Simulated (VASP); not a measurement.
# InSb (F-43m) in VASP: notebook

Runs on InSb. Level: r2SCAN. Tasks: single point, relaxation of cell and atoms.

All numbers are computed with VASP 6.6.1; they aren't measurements. Logs are shortened: lines on timing, memory, paths and dates and some standing lists are left out, and cuts for length are marked.

**The experiment to reproduce.**

From “Electronic Structure and Epitaxy of CdTe Shells on InSb Nanowires”, 2021, arxiv:2111.05126, for a bulk crystal of InSb: band gap 0.24 eV.

The results are compared with them further down.

### Step 1. The cell of the first run

Symmetry: F-43m, No. 216, cubic system. Conventional cell: a = 6.555 Å, b = 6.555 Å, c = 6.555 Å, α = 90.00°, β = 90.00°, γ = 90.00°. In (site symmetry -43m) has 4 Sb at 2.84 Å within 3.7 Å. Sb (site symmetry -43m) has 4 In at 2.84 Å within 3.7 Å.

### Step 2. Single point, r2SCAN

Input file POSCAR:

```
InSb
1.0
    0.0000000000      3.2775657107      3.2775657107
    3.2775657107      0.0000000000      3.2775657107
    3.2775657107      3.2775657107      0.0000000000
In Sb
1 1
Direct
    0.0000000000      0.0000000000      0.0000000000
    0.7500000000      0.7500000000      0.7500000000
```

Input file INCAR.step1:

```
  ALGO = Normal
  EDIFF = 1E-5
  ENCUT = 550
  GGA = PE
  GGA_COMPAT = F
  ISMEAR = -5
  LASPH = T
  LCHARG = F
  LREAL = F
  LWAVE = T
  NBANDS = 16
  NELM = 120
  PREC = Accurate
  SIGMA = 0.1
```

Input file INCAR.step2:

```
  ALGO = Normal
  EDIFF = 1E-6
  ENCUT = 550
  GGA_COMPAT = F
  ISIF = 2
  ISMEAR = -5
  ISTART = 1
  LASPH = T
  LCHARG = F
  LMIXTAU = T
  LREAL = F
  LWAVE = F
  METAGGA = R2SCAN
  NBANDS = 16
  NELM = 120
  PREC = Accurate
  SIGMA = 0.1
```

Input file KPOINTS:

```
k-points
0
Gamma
  12 12 12
```

Potentials or basis: VASP PAW PBE potentials, release 64 (In_d, Sb).

Command:

```console
cat potpaw_PBE.64/In_d/POTCAR potpaw_PBE.64/Sb/POTCAR > POTCAR
cp INCAR.step1 INCAR
mpirun -np 1 vasp_std > vasp.out
cp INCAR.step2 INCAR
mpirun -np 1 vasp_std > vasp.out
```

OUTCAR:

```text
EDIFF = 1E-6
   ENCUT = 550
   ISIF = 2
   ISMEAR = -5
   ISTART = 1
   LASPH = T
   LREAL = F
   METAGGA = R2SCAN
   NELM = 120
   PREC = Accurate

 ion  position               nearest neighbor table
   1  0.000  0.000  0.000-   2 2.84   2 2.84   2 2.84   2 2.84
   2  0.750  0.750  0.750-   1 2.84   1 2.84   1 2.84   1 2.84

  LATTYP: Found a face centered cubic cell.
 ALAT       =     6.5551314214

  Lattice vectors:

 A1 = (   0.0000000000,   3.2775657107,   3.2775657107)
 A2 = (   3.2775657107,   0.0000000000,   3.2775657107)
 A3 = (   3.2775657107,   3.2775657107,   0.0000000000)

Analysis of symmetry for initial positions (statically):
=====================================================================
 Subroutine PRICEL returns:
 Original cell was already a primitive cell.

 Routine SETGRP: Setting up the symmetry group for a
 face centered cubic supercell.

 Subroutine GETGRP returns: Found 24 space group operations
 (whereof 24 operations were pure point group operations)
 out of a pool of 48 trial point group operations.

The static configuration has the point symmetry T_d .

Analysis of symmetry for dynamics (positions and initial velocities):
=====================================================================
 Subroutine PRICEL returns:
 Original cell was already a primitive cell.

 Routine SETGRP: Setting up the symmetry group for a
 face centered cubic supercell.

 Subroutine GETGRP returns: Found 24 space group operations
 (whereof 24 operations were pure point group operations)
 out of a pool of 48 trial point group operations.

The dynamic configuration has the point symmetry T_d .

 Subroutine INISYM returns: Found 24 space group operations
 (whereof 24 operations are pure point group operations),
 and found     1 'primitive' translations

----------------------------------------------------------------------------------------

                                     Primitive cell

  volume of cell :      70.4181

  direct lattice vectors                    reciprocal lattice vectors
     0.000000000  3.277565711  3.277565711    -0.152552243  0.152552243  0.152552243
     3.277565711  0.000000000  3.277565711     0.152552243 -0.152552243  0.152552243
     3.277565711  3.277565711  0.000000000     0.152552243  0.152552243 -0.152552243

  length of vectors
     4.635177880  4.635177880  4.635177880     0.264228235  0.264228235  0.264228235

  position of ions in fractional coordinates (direct lattice)
     0.000000000  0.000000000  0.000000000
     0.750000000  0.750000000  0.750000000

  ion indices of the primitive-cell ions
   primitive index   ion index
                 1           1
                 2           2

----------------------------------------------------------------------------------------

 KPOINTS: k-points

Automatic generation of k-mesh.
 Grid dimensions read from file:
 generate k-points for:   12   12   12

 Generating k-lattice:

  Cartesian coordinates                     Fractional coordinates (reciprocal lattice)
    -0.012712687  0.012712687  0.012712687     0.083333333  0.000000000  0.000000000
     0.012712687 -0.012712687  0.012712687     0.000000000  0.083333333  0.000000000
     0.012712687  0.012712687 -0.012712687     0.000000000  0.000000000  0.083333333

  Length of vectors
     0.022019020  0.022019020  0.022019020

  Shift w.r.t. Gamma in fractional coordinates (k-lattice)
     0.000000000  0.000000000  0.000000000

 TETIRR: Found    247 inequivalent tetrahedra from    10368

 Subroutine IBZKPT returns following result:
 ===========================================

 Found     72 irreducible k-points:

 Following reciprocal coordinates:
            Coordinates               Weight
  0.000000  0.000000  0.000000      1.000000
  0.083333  0.000000  0.000000      8.000000
  0.166667  0.000000  0.000000      8.000000
  0.250000  0.000000  0.000000      8.000000
  0.333333  0.000000  0.000000      8.000000
  0.416667  0.000000  0.000000      8.000000
[... 16 lines left out ...]
  0.500000  0.166667  0.000000     24.000000
 -0.416667  0.166667  0.000000     24.000000
 [... further k-points ...]
   k-points           NKPTS =     72   k-points in BZ     NKDIM =     72   number of bands    NBANDS=     16
   number of dos      NEDOS =    301   number of ions     NIONS =      2
   total plane-waves  NPLWV =  46656
   dimension x,y,z NGX =    36 NGY =   36 NGZ =   36
   dimension x,y,z NGXF=    72 NGYF=   72 NGZF=   72
   ions per type =               1   1
   NGX,Y,Z   is equivalent  to a cutoff of  12.91, 12.91, 12.91 a.u.
   NGXF,Y,Z  is equivalent  to a cutoff of  25.82, 25.82, 25.82 a.u.
 SYSTEM =  unknown system
   PREC   = accura    normal or accurate (medium, high low for compatibility)
   ISTART =      1    job   : 0-new  1-cont  2-samecut
   ICHARG =      0    charge: 1-file 2-atom 10-const
   ISPIN  =      1    spin polarized calculation?
   LNONCOLLINEAR =      F non collinear calculations
   LSORBIT =      F    spin-orbit coupling
   LASPH  =      T    aspherical Exc in radial PAW
   ENCUT  =  550.0 eV  40.42 Ry    6.36 a.u.   8.86  8.86  8.86*2*pi/ulx,y,z
   NELM   =    120;   NELMIN=  2; NELMDL=  0     # of ELM steps
   EDIFF  = 0.1E-05   stopping-criterion for ELM
   LREAL  =      F    real-space projection
   EDIFFG = 0.1E-04   stopping-criterion for IOM
   NSW    =      0    number of steps for IOM
   IBRION =     -1    ionic relax: 0-MD 1-quasi-New 2-CG
   NFREE  =      0    steps in history (QN), initial steepest desc. (CG)
   ISIF   =      2    stress and relaxation
   ISYM   =      2    0-nonsym 1-usesym 2-fastsym
   POTIM  = 0.5000    time-step for ionic-motion
   TEBEG  =    0.0;   TEEND  =   0.0 temperature during run
   PSTRESS=    0.0 pullay stress
   NELECT =      18.0000    total number of electrons
   NUPDOWN=      -1.0000    fix difference up-down
   EMIN   =  10.00;   EMAX   =-10.00  energy-range for DOS
   EFERMI =   0.00;   METHOD = LEGACY
   ISMEAR =    -5;   SIGMA  =   0.10  broadening in eV -4-tet -1-fermi 0-gaus
   EFERMI_NEDOS =   21; number of points for ismear=-14 and -15
   IALGO  =     38    algorithm
   IMIX   =      4    mixing-type and parameters
     AMIX     =   0.40;   BMIX     =  1.00
     AMIX_MAG =   1.60;   BMIX_MAG =  1.00
  volume/ion in A,a.u.               =      35.21       237.60
  Fermi-wavevector in a.u.,A,eV,Ry     =   1.038973  1.963374 14.687011  1.079465
  Thomas-Fermi vector in A             =   2.173482
   LORBIT       =      0    0 simple, 1 ext, 2 COOP (PROOUT), +10 PAW based schemes
   METAGGA = R2SCAN    functional components
   LHFCALC =     F    Hartree Fock is set to
   AEXX    =    0.0000 exact exchange contribution
   IVDW    =     0    specifies the selected vdW correction
   LEPSILON=     F    determine dielectric tensor
   LRPA    =     F    only Hartree local field effects (RPA)
 non-spin polarized calculation
 Fermi weights with tetrahedron method with Bloechl corrections
  energy-cutoff  :      550.00
  volume of cell :       70.42
 maximum number of plane-waves:      2085
   NGX = 17   NGY = 17   NGZ = 17

 number of electron      17.9999999 magnetization

 Free energy of the ion-electron system (eV)
  ---------------------------------------------------
  ext. energy  EPLUGINS =         0.00000000
  ---------------------------------------------------
  free energy    TOTEN  =       -48.76888705 eV

  energy without entropy =      -48.76888705  energy(sigma->0) =      -48.76888705

 E-fermi :   4.5736     XC(G=0):  -9.0862

 val. band max:        4.5534701288   @ k =   0.0000   0.0000   0.0000
 cond. band min:       4.5783014169   @ k =   0.0000   0.0000   0.0000
 fundamental gap:      0.0248312881
 Fermi energy:         4.5735582831

 k-point     1 :       0.0000    0.0000    0.0000
  band No.  band energies     occupation
      1     -10.4694      2.00000
      2     -10.4694      2.00000
      3     -10.4694      2.00000
      4     -10.3779      2.00000
      5     -10.3779      2.00000
      6      -6.3417      2.00000
[... 8 lines left out ...]
     15      13.1876      0.00000
     16      13.1876      0.00000

 k-point     2 :       0.0833    0.0000    0.0000
  band No.  band energies     occupation
      1     -10.4724      2.00000
      2     -10.4680      2.00000
      3     -10.4680      2.00000
      4     -10.3779      2.00000
      5     -10.3779      2.00000
      6      -6.2779      2.00000
[... 8 lines left out ...]
     15      12.7029      0.00000
     16      12.7029      0.00000

 k-point     3 :       0.1667    0.0000    0.0000
  band No.  band energies     occupation
      1     -10.4807      2.00000
      2     -10.4642      2.00000
      3     -10.4642      2.00000
      4     -10.3781      2.00000
      5     -10.3781      2.00000
      6      -6.0916      2.00000
[... 8 lines left out ...]
     15      12.2683      0.00000
     16      12.2683      0.00000

 k-point     4 :       0.2500    0.0000    0.0000
  band No.  band energies     occupation
      1     -10.4918      2.00000
      2     -10.4592      2.00000
      3     -10.4592      2.00000
      4     -10.3779      2.00000
      5     -10.3779      2.00000
      6      -5.8010      2.00000
[... 8 lines left out ...]
     15      12.2391      0.00000
     16      12.2391      0.00000

 k-point     5 :       0.3333    0.0000    0.0000
  band No.  band energies     occupation
      1     -10.5028      2.00000
      2     -10.4547      2.00000
      3     -10.4547      2.00000
      4     -10.3774      2.00000
      5     -10.3774      2.00000
      6      -5.4481      2.00000
[... 8 lines left out ...]
     15      12.6933      0.00000
     16      12.6933      0.00000

 k-point     6 :       0.4167    0.0000    0.0000
  band No.  band energies     occupation
      1     -10.5108      2.00000
      2     -10.4517      2.00000
      3     -10.4517      2.00000
      4     -10.3767      2.00000
      5     -10.3767      2.00000
      6      -5.1237      2.00000
[... 8 lines left out ...]
     15      13.5165      0.00000
     16      13.5165      0.00000

 k-point     7 :       0.5000    0.0000    0.0000
  band No.  band energies     occupation
      1     -10.5137      2.00000
      2     -10.4507      2.00000
      3     -10.4507      2.00000
      4     -10.3764      2.00000
      5     -10.3764      2.00000
      6      -4.9822      2.00000
[... 8 lines left out ...]
     15      14.2028      0.00000
     16      14.2028      0.00000

 k-point     8 :       0.0833    0.0833    0.0000
  band No.  band energies     occupation
      1     -10.4751      2.00000
      2     -10.4666      2.00000
      3     -10.4666      2.00000
      4     -10.3788      2.00000
      5     -10.3772      2.00000
      6      -6.2566      2.00000
[... 8 lines left out ...]
     15      12.0974      0.00000
     16      13.2612      0.00000

 k-point     9 :       0.1667    0.0833    0.0000
  band No.  band energies     occupation
      1     -10.4822      2.00000
      2     -10.4635      2.00000
      3     -10.4629      2.00000
      4     -10.3797      2.00000
      5     -10.3767      2.00000
      6      -6.1107      2.00000
[... 8 lines left out ...]
     15      11.9172      0.00000
     16      12.9624      0.00000
[... 172 lines left out ...]
 k-point    19 :       0.1667    0.1667    0.0000
  band No.  band energies     occupation
      1     -10.4900      2.00000
      2     -10.4590      2.00000
      3     -10.4590      2.00000
      4     -10.3815      2.00000
      5     -10.3756      2.00000
      6      -6.0066      2.00000
[... 8 lines left out ...]
     15      12.3563      0.00000
     16      13.4811      0.00000

 k-point    20 :       0.2500    0.1667    0.0000
  band No.  band energies     occupation
      1     -10.4995      2.00000
      2     -10.4545      2.00000
      3     -10.4539      2.00000
      4     -10.3831      2.00000
      5     -10.3747      2.00000
      6      -5.7882      2.00000
[... 8 lines left out ...]
     15      13.0630      0.00000
     16      13.4437      0.00000

 k-point    21 :       0.3333    0.1667    0.0000
  band No.  band energies     occupation
      1     -10.5086      2.00000
      2     -10.4507      2.00000
      3     -10.4490      2.00000
      4     -10.3837      2.00000
      5     -10.3741      2.00000
      6      -5.4801      2.00000
[... 8 lines left out ...]
     15      13.3220      0.00000
     16      13.6441      0.00000

 k-point    22 :       0.4167    0.1667    0.0000
  band No.  band energies     occupation
      1     -10.5158      2.00000
      2     -10.4480      2.00000
      3     -10.4456      2.00000
      4     -10.3830      2.00000
      5     -10.3741      2.00000
      6      -5.1371      2.00000
[... 8 lines left out ...]
     15      13.5830      0.00000
     16      14.2351      0.00000

 k-point    23 :       0.5000    0.1667    0.0000
  band No.  band energies     occupation
      1     -10.5197      2.00000
      2     -10.4466      2.00000
      3     -10.4443      2.00000
      4     -10.3813      2.00000
      5     -10.3750      2.00000
      6      -4.8697      2.00000
[... 8 lines left out ...]
     15      14.0279      0.00000
     16      14.2824      0.00000

 k-point    24 :      -0.4167    0.1667    0.0000
  band No.  band energies     occupation
      1     -10.5193      2.00000
      2     -10.4465      2.00000
      3     -10.4452      2.00000
      4     -10.3793      2.00000
      5     -10.3767      2.00000
      6      -4.8279      2.00000
[... 8 lines left out ...]
     15      13.2159      0.00000
     16      13.5873      0.00000

 [... further k-points ...]

------------------------ aborting loop because EDIFF is reached ----------------------------------------

  FORCE on cell =-STRESS in cart. coord.  units (eV):
  Direction    XX          YY          ZZ          XY          YZ          ZX
  --------------------------------------------------------------------------------------
  -------------------------------------------------------------------------------------
  Total       -0.0025367     -0.0025367     -0.0025367      0.0000000      0.0000000     -0.0000000
  in kB       -0.0577168     -0.0577168     -0.0577168      0.0000000      0.0000000     -0.0000000
  external PRESSURE =      -0.0577168 kB  Pullay stress =       0.0000000 kB

 VOLUME and BASIS-vectors are now :
 -----------------------------------------------------------------------------
  energy-cutoff  :      550.00
  volume of cell :       70.42
      direct lattice vectors                 reciprocal lattice vectors
     0.000000000  3.277565711  3.277565711    -0.152552243  0.152552243  0.152552243
     3.277565711  0.000000000  3.277565711     0.152552243 -0.152552243  0.152552243
     3.277565711  3.277565711  0.000000000     0.152552243  0.152552243 -0.152552243

 POSITION                                       TOTAL-FORCE (eV/Angst)
 -----------------------------------------------------------------------------------
      0.00000      0.00000      0.00000         0.000000      0.000000      0.000000
      4.91635      4.91635      4.91635        -0.000000     -0.000000     -0.000000
 -----------------------------------------------------------------------------------
    total drift:                               -0.000000     -0.000000      0.000000

  FREE ENERGIE OF THE ION-ELECTRON SYSTEM (eV)
  ---------------------------------------------------
  free  energy   TOTEN  =       -48.7688870463 eV

  energy  without entropy=      -48.7688870463  energy(sigma->0) =      -48.76888705
```

It took 10 min on 1 thread of AMD EPYC 9755, shared host; peak memory 0.24 GiB.

What came out:

```yaml
Free_energy: -48.7689 eV
Pressure: 0.0 GPa
Band_gap_on_the_k_mesh: 0.02 eV
```

Caveat: semilocal functionals underestimate gaps, and a narrow one can read as zero; the PAW data sets were made with another functional, which shifts forces and pressure a little; spin-orbit coupling is left out, which moves the levels of the heavy elements.

[end of part 1 of 2]
